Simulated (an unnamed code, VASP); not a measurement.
Two plane-wave programs on TiH

```
CELL_PARAMETERS angstrom
2.94257 0.00000 0.00000
0.00000 2.94257 0.00000
0.00000 0.00000 4.56051
ATOMIC_POSITIONS crystal
Ti 0.50871 0.00648 0.50483
Ti 0.99235 0.48620 0.00041
H 0.01465 0.01551 0.24850
H 0.00309 0.00586 0.74555
```

Alike in both runs: task single point; functional r2SCAN; k mesh 5 × 5 × 4; no spin polarisation.

|  | VASP | unnamed code |
| --- | --- | --- |
| version | VASP 6.6.1 | unnamed code |
| potentials or method | VASP PAW PBE potentials, release 64 (Ti_sv, H), cutoff 520 eV | plane waves, PAW |
| occupations | fermi-dirac, width 0.1 eV | fermi-dirac |
| valence electrons in the cell | 26 | 26 |

```tsv
	VASP	unnamed code	unnamed code less VASP
pressure (GPa)	1.1	0.7	-0.38
traceless stress, the component that is largest in VASP (GPa)	0.90	0.90	-0.001
rms of the force components (eV/Å)	0.323	0.321	-0.0018
```

VASP's potentials were made for PBE, not for r2SCAN. Atom by atom the forces differ by 0.003 eV/Å (rms over components). The unnamed code's warnings: stress scf threshold loose.

The k mesh is coarse, so the values compare programs but aren't converged.
